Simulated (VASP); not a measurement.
# KTaO3 (P4/mmm) in VASP: single point with PBEsol

Aim: the single point of KTaO3 with PBEsol.

Everything below comes from runs of VASP 6.6.1. Logs are shortened: lines on timing, memory, paths and dates and some standing lists are left out, and cuts for length are marked.

## 1. The cell of the first run

The structure is tetragonal, space group P4/mmm (No. 123). Conventional cell: a = 3.845 Å, b = 3.845 Å, c = 4.167 Å, α = 90.00°, β = 90.00°, γ = 90.00°. K (site symmetry 4/mmm) has 12 O at 2.72 to 2.84 Å and 8 Ta at 3.43 Å within 3.6 Å. Ta (site symmetry 4/mmm) has 6 O at 1.92 to 2.08 Å within 2.5 Å. O (site symmetry mmm) has 2 Ta at 1.92 Å within 2.5 Å. Within 2.9 Å of O (site symmetry 4/mmm) lie 2 Ta at 2.08 Å and 4 K at 2.72 Å and 8 O at 2.84 Å.

## 2. Single point, PBEsol (12.32 Å³/atom)

File INCAR:

```
  PREC = Accurate
  ENCUT = 700
  EDIFF = 1E-6
  ISMEAR = 0
  SIGMA = 0.05
  LREAL = F
  LASPH = T
  NELM = 120
  ALGO = Normal
  ISIF = 2
  LWAVE = F
  LCHARG = F
  GGA = PS
  NBANDS = 28
  GGA_COMPAT = F
```

File KPOINTS:

```
regular mesh
0
Gamma
  8 8 8
```

File POSCAR:

```
KTaO3
1.0
    3.8451567180      0.0000000000      0.0000000000
    0.0000000000      3.8451567180      0.0000000000
    0.0000000000      0.0000000000      4.1669963353
K Ta O
1 1 3
Direct
    0.5000000000      0.5000000000      0.5000000000
    0.0000000000      0.0000000000      0.0000000000
    0.5000000000      0.0000000000      0.0000000000
    0.0000000000      0.5000000000      0.0000000000
    0.0000000000      0.0000000000      0.5000000000
```

Potentials or basis: VASP PAW PBE potentials, release 64 (K_sv, Ta_sv_GW, O).

The run is started by

```console
$ cat potpaw_PBE.64/K_sv/POTCAR potpaw_PBE.64/Ta_sv_GW/POTCAR potpaw_PBE.64/O/POTCAR > POTCAR
$ mpirun -np 1 vasp_std > vasp.out
```

OUTCAR:

```text
PREC = Accurate
   ENCUT = 700
   EDIFF = 1E-6
   ISMEAR = 0
   LREAL = F
   LASPH = T
   NELM = 120
   ISIF = 2
   GGA = PS

 ion  position               nearest neighbor table
   1  0.500  0.500  0.500-   5 2.72   5 2.72   5 2.72   5 2.72   4 2.84   3 2.84   4 2.84   3 2.84
                             4 2.84   3 2.84   4 2.84   3 2.84   2 3.43   2 3.43   2 3.43   2 3.43
   2  0.000  0.000  0.000-   3 1.92   4 1.92   4 1.92   3 1.92   5 2.08   5 2.08   1 3.43   1 3.43
                             1 3.43   1 3.43   1 3.43   1 3.43   1 3.43   1 3.43
   3  0.500  0.000  0.000-   2 1.92   2 1.92   1 2.84   1 2.84   1 2.84   1 2.84
   4  0.000  0.500  0.000-   2 1.92   2 1.92   1 2.84   1 2.84   1 2.84   1 2.84
   5  0.000  0.000  0.500-   2 2.08   2 2.08   1 2.72   1 2.72   1 2.72   1 2.72

  LATTYP: Found a simple tetragonal cell.
 ALAT       =     3.8451567180
 C/A-ratio  =     1.0837000000

  Lattice vectors:

 A1 = (   3.8451567180,   0.0000000000,   0.0000000000)
 A2 = (   0.0000000000,   3.8451567180,   0.0000000000)
 A3 = (   0.0000000000,   0.0000000000,   4.1669963353)

Analysis of symmetry for initial positions (statically):
=====================================================================
 Subroutine PRICEL returns:
 Original cell was already a primitive cell.

 Routine SETGRP: Setting up the symmetry group for a
 simple tetragonal supercell.

 Subroutine GETGRP returns: Found 16 space group operations
 (whereof 16 operations were pure point group operations)
 out of a pool of 16 trial point group operations.

The static configuration has the point symmetry D_4h.

Analysis of symmetry for dynamics (positions and initial velocities):
=====================================================================
 Subroutine PRICEL returns:
 Original cell was already a primitive cell.

 Routine SETGRP: Setting up the symmetry group for a
 simple tetragonal supercell.

 Subroutine GETGRP returns: Found 16 space group operations
 (whereof 16 operations were pure point group operations)
 out of a pool of 16 trial point group operations.

The dynamic configuration has the point symmetry D_4h.

 Subroutine INISYM returns: Found 16 space group operations
 (whereof 16 operations are pure point group operations),
 and found     1 'primitive' translations

----------------------------------------------------------------------------------------

                                     Primitive cell

  volume of cell :      61.6100

  direct lattice vectors                    reciprocal lattice vectors
     3.845156718  0.000000000  0.000000000     0.260067423  0.000000000  0.000000000
     0.000000000  3.845156718  0.000000000     0.000000000  0.260067423  0.000000000
     0.000000000  0.000000000  4.166996335     0.000000000  0.000000000  0.239981013

  length of vectors
     3.845156718  3.845156718  4.166996335     0.260067423  0.260067423  0.239981013

  position of ions in fractional coordinates (direct lattice)
     0.500000000  0.500000000  0.500000000
     0.000000000  0.000000000  0.000000000
     0.500000000  0.000000000  0.000000000
     0.000000000  0.500000000  0.000000000
     0.000000000  0.000000000  0.500000000

  ion indices of the primitive-cell ions
   primitive index   ion index
                 1           1
                 2           2
                 3           3
                 4           4
                 5           5

----------------------------------------------------------------------------------------

 KPOINTS: regular mesh

Automatic generation of k-mesh.
 Grid dimensions read from file:
 generate k-points for:    8    8    8

 Generating k-lattice:

  Cartesian coordinates                     Fractional coordinates (reciprocal lattice)
     0.032508428  0.000000000  0.000000000     0.125000000  0.000000000  0.000000000
     0.000000000  0.032508428  0.000000000     0.000000000  0.125000000  0.000000000
     0.000000000  0.000000000  0.029997627     0.000000000  0.000000000  0.125000000

  Length of vectors
     0.032508428  0.032508428  0.029997627

  Shift w.r.t. Gamma in fractional coordinates (k-lattice)
     0.000000000  0.000000000  0.000000000

 Subroutine IBZKPT returns following result:
 ===========================================

 Found     75 irreducible k-points:

 Following reciprocal coordinates:
            Coordinates               Weight
  0.000000  0.000000  0.000000      1.000000
  0.125000  0.000000  0.000000      4.000000
  0.250000  0.000000  0.000000      4.000000
  0.375000  0.000000  0.000000      4.000000
  0.500000  0.000000  0.000000      2.000000
  0.125000  0.125000  0.000000      4.000000
[... 16 lines left out ...]
  0.375000  0.125000  0.125000     16.000000
  0.500000  0.125000  0.125000      8.000000
 [... further k-points ...]
   k-points           NKPTS =     75   k-points in BZ     NKDIM =     75   number of bands    NBANDS=     28
   number of dos      NEDOS =    301   number of ions     NIONS =      5
   total plane-waves  NPLWV =  46656
   dimension x,y,z NGX =    36 NGY =   36 NGZ =   36
   dimension x,y,z NGXF=    72 NGYF=   72 NGZF=   72
   ions per type =               1   1   3
   NGX,Y,Z   is equivalent  to a cutoff of  15.56, 15.56, 14.36 a.u.
   NGXF,Y,Z  is equivalent  to a cutoff of  31.13, 31.13, 28.73 a.u.
 SYSTEM =  unknown system
   PREC   = accura    normal or accurate (medium, high low for compatibility)
   ISTART =      0    job   : 0-new  1-cont  2-samecut
   ICHARG =      2    charge: 1-file 2-atom 10-const
   ISPIN  =      1    spin polarized calculation?
   LNONCOLLINEAR =      F non collinear calculations
   LSORBIT =      F    spin-orbit coupling
   LASPH  =      T    aspherical Exc in radial PAW
   ENCUT  =  700.0 eV  51.45 Ry    7.17 a.u.   8.30  8.30  8.99*2*pi/ulx,y,z
   NELM   =    120;   NELMIN=  2; NELMDL= -5     # of ELM steps
   EDIFF  = 0.1E-05   stopping-criterion for ELM
   LREAL  =      F    real-space projection
   EDIFFG = 0.1E-04   stopping-criterion for IOM
   NSW    =      0    number of steps for IOM
   IBRION =     -1    ionic relax: 0-MD 1-quasi-New 2-CG
   NFREE  =      0    steps in history (QN), initial steepest desc. (CG)
   ISIF   =      2    stress and relaxation
   ISYM   =      2    0-nonsym 1-usesym 2-fastsym
   POTIM  = 0.5000    time-step for ionic-motion
   TEBEG  =    0.0;   TEEND  =   0.0 temperature during run
   PSTRESS=    0.0 pullay stress
   NELECT =      40.0000    total number of electrons
   NUPDOWN=      -1.0000    fix difference up-down
   EMIN   =  10.00;   EMAX   =-10.00  energy-range for DOS
   EFERMI =   0.00;   METHOD = LEGACY
   ISMEAR =     0;   SIGMA  =   0.05  broadening in eV -4-tet -1-fermi 0-gaus
   EFERMI_NEDOS =   21; number of points for ismear=-14 and -15
   IALGO  =     38    algorithm
   IMIX   =      4    mixing-type and parameters
     AMIX     =   0.40;   BMIX     =  1.00
     AMIX_MAG =   1.60;   BMIX_MAG =  1.00
  volume/ion in A,a.u.               =      12.32        83.15
  Fermi-wavevector in a.u.,A,eV,Ry     =   1.417570  2.678818 27.340960  2.009504
  Thomas-Fermi vector in A             =   2.538786
   LORBIT       =      0    0 simple, 1 ext, 2 COOP (PROOUT), +10 PAW based schemes
   GGA     = PS    functional components
   LHFCALC =     F    Hartree Fock is set to
   AEXX    =    0.0000 exact exchange contribution
   IVDW    =     0    specifies the selected vdW correction
   LEPSILON=     F    determine dielectric tensor
   LRPA    =     F    only Hartree local field effects (RPA)
 non-spin polarized calculation
 Gauss-broadening in eV      SIGMA  =   0.05
  energy-cutoff  :      700.00
  volume of cell :       61.61
 maximum number of plane-waves:      2640
 NGX is ok and might be reduce to    36

 number of electron      40.0000002 magnetization

 Free energy of the ion-electron system (eV)
  ---------------------------------------------------
  ext. energy  EPLUGINS =         0.00000000
  ---------------------------------------------------
  free energy    TOTEN  =       -45.15504435 eV

  energy without entropy =      -45.15504435  energy(sigma->0) =      -45.15504435

 E-fermi :   3.7069     XC(G=0): -11.4158

 val. band max:        3.3746800642   @ k =   0.5000   0.5000   0.5000
 cond. band min:       5.4548214814   @ k =   0.0000   0.0000   0.0000
 fundamental gap:      2.0801414172
 Fermi energy:         3.7068785319

 k-point     1 :       0.0000    0.0000    0.0000
  band No.  band energies     occupation
      1     -64.0177      2.00000
      2     -30.5992      2.00000
      3     -30.5992      2.00000
      4     -30.4571      2.00000
      5     -23.7452      2.00000
      6     -14.5369      2.00000
[... 20 lines left out ...]
     27      11.2248      0.00000
     28      11.5134      0.00000

 k-point     2 :       0.1250    0.0000    0.0000
  band No.  band energies     occupation
      1     -64.0175      2.00000
      2     -30.6215      2.00000
      3     -30.5983      2.00000
      4     -30.4562      2.00000
      5     -23.7391      2.00000
      6     -14.4492      2.00000
[... 20 lines left out ...]
     27      11.7004      0.00000
     28      11.8854      0.00000

 k-point     3 :       0.2500    0.0000    0.0000
  band No.  band energies     occupation
      1     -64.0171      2.00000
      2     -30.6745      2.00000
      3     -30.5962      2.00000
      4     -30.4539      2.00000
      5     -23.7243      2.00000
      6     -14.3514      2.00000
[... 20 lines left out ...]
     27      12.2876      0.00000
     28      13.1514      0.00000

 k-point     4 :       0.3750    0.0000    0.0000
  band No.  band energies     occupation
      1     -64.0167      2.00000
      2     -30.7266      2.00000
      3     -30.5940      2.00000
      4     -30.4517      2.00000
      5     -23.7096      2.00000
      6     -14.3310      2.00000
[... 578 lines left out ...]
     27      12.6665      0.00000
     28      13.5391      0.00000

 k-point    23 :       0.3750    0.1250    0.1250
  band No.  band energies     occupation
      1     -64.0165      2.00000
      2     -30.7251      2.00000
      3     -30.6157      2.00000
      4     -30.4584      2.00000
      5     -23.7044      2.00000
      6     -14.1178      2.00000
[... 20 lines left out ...]
     27      13.1634      0.00000
     28      14.0346      0.00000

 k-point    24 :       0.5000    0.1250    0.1250
  band No.  band energies     occupation
      1     -64.0163      2.00000
      2     -30.7463      2.00000
      3     -30.6148      2.00000
      4     -30.4575      2.00000
      5     -23.6991      2.00000
      6     -14.1131      2.00000
[... 20 lines left out ...]
     27      13.3204      0.00000
     28      14.0088      0.00000

 [... further k-points ...]
[... 5 lines left out ...]
  --------------------------------------------------------------------------------------
  -------------------------------------------------------------------------------------
  Total        7.3696847      7.3696847     -4.5959454      0.0000000     -0.0000000      0.0000000
  in kB      191.6497601    191.6497601   -119.5182532      0.0000000     -0.0000000      0.0000000
  external PRESSURE =      87.9270890 kB  Pullay stress =       0.0000000 kB

 VOLUME and BASIS-vectors are now :
 -----------------------------------------------------------------------------
  energy-cutoff  :      700.00
  volume of cell :       61.61
      direct lattice vectors                 reciprocal lattice vectors
     3.845156718  0.000000000  0.000000000     0.260067423  0.000000000  0.000000000
     0.000000000  3.845156718  0.000000000     0.000000000  0.260067423  0.000000000
     0.000000000  0.000000000  4.166996335     0.000000000  0.000000000  0.239981013

 POSITION                                       TOTAL-FORCE (eV/Angst)
 -----------------------------------------------------------------------------------
      1.92258      1.92258      2.08350         0.000000      0.000000      0.000000
      0.00000      0.00000      0.00000         0.000000      0.000000      0.000000
      1.92258      0.00000      0.00000         0.000000      0.000000      0.000000
      0.00000      1.92258      0.00000         0.000000      0.000000      0.000000
      0.00000      0.00000      2.08350         0.000000      0.000000      0.000000
 -----------------------------------------------------------------------------------
    total drift:                                0.000000      0.000000     -0.000000

  FREE ENERGIE OF THE ION-ELECTRON SYSTEM (eV)
  ---------------------------------------------------
  free  energy   TOTEN  =       -45.1550443504 eV

  energy  without entropy=      -45.1550443504  energy(sigma->0) =      -45.15504435
```

It took 5.3 min on 1 thread of AMD EPYC 7R43 (Zen 3), shared host; peak memory 0.3 GiB.

Results:

| Property | Result |
| --- | --- |
| Free energy | -45.1550 eV |
| Pressure | 8.8 GPa |
| Band gap on the k mesh | 2.08 eV (least direct gap 2.58 eV) |

Caveat: the stress differs along the axes, from -12 to 19 GPa; the PAW data sets were made with another functional, which shifts forces and pressure a little; spin-orbit coupling is left out, which moves the levels of the heavy elements. Expect the measured gap to be larger: semilocal functionals such as PBEsol lack the derivative discontinuity.
